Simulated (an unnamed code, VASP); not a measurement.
**Two plane-wave programs on Co**

The input INCAR:

```
SYSTEM = Co
ALGO = Fast
EDIFF = 1E-7
ENCUT = 520
GGA = PE
ISIF = 2
ISMEAR = 0
ISPIN = 2
LASPH = .True.
LCHARG = .True.
LELF = .True.
LMAXMIX = 4
LORBIT = 11
LREAL = .False.
LVHAR = .True.
LWAVE = .False.
MAGMOM = 1.86 1.86
NBANDS = 20
NELM = 150
PREC = Accurate
SIGMA = 0.1
```

The input KPOINTS:

```
k-points
0
Gamma
  21 21 10
  0 0 0
```

The input POSCAR:

```
Co
1.0
    2.5074000000      0.0000000000      0.0000000000
   -1.2537000000      2.1714720974      0.0000000000
    0.0000000000      0.0000000000      4.0699000000
Co
2
Direct
    0.3333333333      0.6666666667      0.2500000000
    0.6666666667      0.3333333333      0.7500000000
```

Input for the unnamed code:

```yaml
crystal:
  lattice:
    - [2.5074, 0.0, 0.0]
    - [-1.2537, 2.1714720974, 0.0]
    - [0.0, 0.0, 4.0699]
  atoms:
    - { symbol: Co, position: [0.3333333333, 0.6666666667, 0.25], spin: 1.86 }
    - { symbol: Co, position: [0.6666666667, 0.3333333333, 0.75], spin: 1.86 }
basis:
  ecutwfc: 420
kpoints:
  mp_grid: { grid: [21, 21, 10] }
hamiltonian:
  xc: pbe
scf:
  occupations: { method: gaussian, width: 0.1 }
output:
  forces: true
  stress: true
  eigenvalues: true
  populations: true
magnetization:
  spin_polarized: true
```

Alike in both runs: task single point; functional PBE; k mesh 21 × 21 × 10; occupations gaussian, width 0.1 eV; collinear spin.

```csv
,VASP,unnamed code
version,VASP 6.6.1,unnamed code
potentials or method,"VASP PAW PBE potentials, release 64 (Co)","scalar-relativistic, plane waves, PAW"
plane-wave cutoff (eV),520,420
valence electrons in the cell,18,34
```

The unnamed code gave:

- gap on the k mesh at the Fermi level (eV): none
- pressure (GPa): -4.0
- traceless stress, the component that is largest in VASP (GPa): -0.71
- net moment per atom (μB): 1.63
- size of the moment on the site where the two differ most (μB): 1.71

Task: What did VASP give for the same quantities?

Result: gap on the k mesh at the Fermi level (eV): none; pressure (GPa): -4.6; traceless stress, the component that is largest in VASP (GPa): -0.77; net moment per atom (μB): 1.62; size of the moment on the site where the two differ most (μB): 1.65.

Site moments also hang on the region over which each program counts them. A gap of «none» marks a metal or a gap that the smearing closes. VASP's potentials hold 18 valence electrons a cell and the unnamed code's 34, so a difference there can come from the potentials and not from the codes.

Time and hardware:

- unnamed code: 21 s of wall time on 1 thread (processor not recorded), started by `dft run input.yaml --threads 1 --pin off --max-ram 2560MiB --backend cpu --events-out ev --progress --plain --runs-dir out`.

Each run was timed once on a host shared with other jobs, which can slow it. A time includes anything else that the run computed. The unnamed code was a development build.
